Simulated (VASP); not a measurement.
CsNa4Mg3:

```
Cs Na Mg
1.0
     5.88250    0.00000    0.00000
     0.00000    5.88250    0.00000
     0.00000    0.00000    5.88250
Cs Na Mg
1 4 3
Direct
  0.00000 0.00000 0.00000
  0.50000 0.00000 0.00000
  0.00000 0.50000 0.00000
  0.00000 0.00000 0.50000
  0.50000 0.50000 0.50000
  0.00000 0.50000 0.50000
  0.50000 0.00000 0.50000
  0.50000 0.50000 0.00000
```

The cell was generated, and may not be a known phase.

- Program: VASP 6.6.1
- Task: relaxation of cell and atoms
- Functional: PBE
- Potentials or basis: VASP PAW PBE potentials, release 64 (Cs_sv, Na_pv, Mg)
- Cutoff: 600 eV
- k mesh: 3 × 3 × 3
- Occupations: gaussian, width 0.2 eV
- Spin: no spin polarisation

At the start: pressure 8.3 GPa; volume 25.44 Å³/atom.

Task: How do energy, volume and symmetry change on relaxing?

Result: Over 5 steps the energy falls by 236.7 meV/atom and the volume is 39.73 Å³/atom (+56.2 %); space group Pm-3m (No. 221, to 0.1 Å) before and after.

Step by step:
```
step  energy change (eV)  largest force (eV/Å)  pressure (GPa)  volume (Å³)
   1              0.0000                0.0000            8.30       203.56
   2             -1.3805                0.0000            3.11       244.89
   3             -1.8261                0.0000            0.90       282.83
   4             -1.6916                0.0000           -0.94       370.05
   5             -1.8936                0.0000           -0.18       317.87
```

Final structure:
```cif
data_structure
_symmetry_space_group_name_H-M 'P 1'
_symmetry_Int_Tables_number 1
_cell_length_a 6.8247
_cell_length_b 6.8247
_cell_length_c 6.8247
_cell_angle_alpha 90.000
_cell_angle_beta 90.000
_cell_angle_gamma 90.000
_cell_volume 317.87
loop_
_atom_site_label
_atom_site_type_symbol
_atom_site_fract_x
_atom_site_fract_y
_atom_site_fract_z
_atom_site_occupancy
Cs1 Cs 0.00000 0.00000 0.00000 1
Na1 Na 0.50000 0.00000 0.00000 1
Na2 Na 0.00000 0.50000 0.00000 1
Na3 Na 0.00000 0.00000 0.50000 1
Na4 Na 0.50000 0.50000 0.50000 1
Mg1 Mg 0.00000 0.50000 0.50000 1
Mg2 Mg 0.50000 0.00000 0.50000 1
Mg3 Mg 0.50000 0.50000 0.00000 1
```

Caveat: the volume moved by over 15 % at a fixed basis, so the end points are rough.

The PBE cell relaxation behind this (8 atoms in its input) took 3.1 min of wall time on one MPI rank of Intel Xeon 8481C. Launch command: `mpirun -np 1 vasp_std > vasp.out`. The host was shared with other jobs.
